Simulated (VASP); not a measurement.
Input of a VASP 6.6.1 run:

POSCAR

```
SnGe5
1.0
    4.1392549181      0.0000000000      0.0000000000
   -2.0696274591      3.5846999118      0.0000000000
    0.0000000000      0.0000000000     10.0727187474
Ge Sn
5 1
Direct
    0.0000000000      0.0000000000     -0.0136608576
    0.6666666667      0.3333333333      0.6660039987
    0.3333333333      0.6666666667      0.3471034973
    0.6666666667      0.3333333333      0.9105678079
    0.3333333333      0.6666666667      0.5905532326
    0.0000000000      0.0000000000      0.2494323209
```

Contents of INCAR.step1:

```
  ALGO = Normal
  EDIFF = 1E-4
  ENCUT = 520
  GGA = PE
  ISMEAR = -1
  LASPH = T
  LCHARG = F
  LREAL = F
  LWAVE = T
  NBANDS = 51
  NELM = 100
  PREC = Accurate
  SIGMA = 0.02
```

INCAR.step2

```
  ALGO = Normal
  EDIFF = 1E-7
  ENCUT = 520
  ISIF = 2
  ISMEAR = -1
  ISTART = 1
  LASPH = T
  LCHARG = F
  LMIXTAU = T
  LREAL = F
  LWAVE = F
  METAGGA = R2SCAN
  NBANDS = 51
  NELM = 100
  PREC = Accurate
  SIGMA = 0.02
```

Contents of KPOINTS:

```
k-points
0
Gamma
  6 6 2
```

Potentials or basis: VASP PAW PBE potentials, release 64 (Ge_d, Sn_d).

Launch:

```console
$ cat potpaw_PBE.64/Ge_d/POTCAR potpaw_PBE.64/Sn_d/POTCAR > POTCAR
$ cp INCAR.step1 INCAR
$ mpirun -np 1 vasp_std > vasp.out
$ cp INCAR.step2 INCAR
$ mpirun -np 1 vasp_std > vasp.out
```

Question: Estimate the pressure.

Answer: 0.0 GPa.

Question: Estimate the band gap on the k mesh.

Answer: Zero (bands 42 and 43 overlap by 0.18 eV).

Question: What does it give for the largest force?

Answer: 0.010 eV/Å.

Forces in eV/Å, atoms in the order of the input:
```
Ge   0.000  0.000  0.000
Ge   0.000  0.000 -0.010
Ge   0.000  0.000 -0.008
Ge   0.000  0.000  0.008
Ge   0.000  0.000  0.010
Sn   0.000  0.000  0.000
```

Caveat: semilocal functionals underestimate gaps, and a narrow one can read as zero; the PAW data sets were made with another functional, which shifts forces and pressure a little; spin-orbit coupling is left out, which moves the levels of the heavy elements.

Timing: the r2SCAN single point behind this (6 atoms in its input) needed 7.6 min of wall time on one MPI rank of virtual AMD Turin. The host was shared with other jobs.
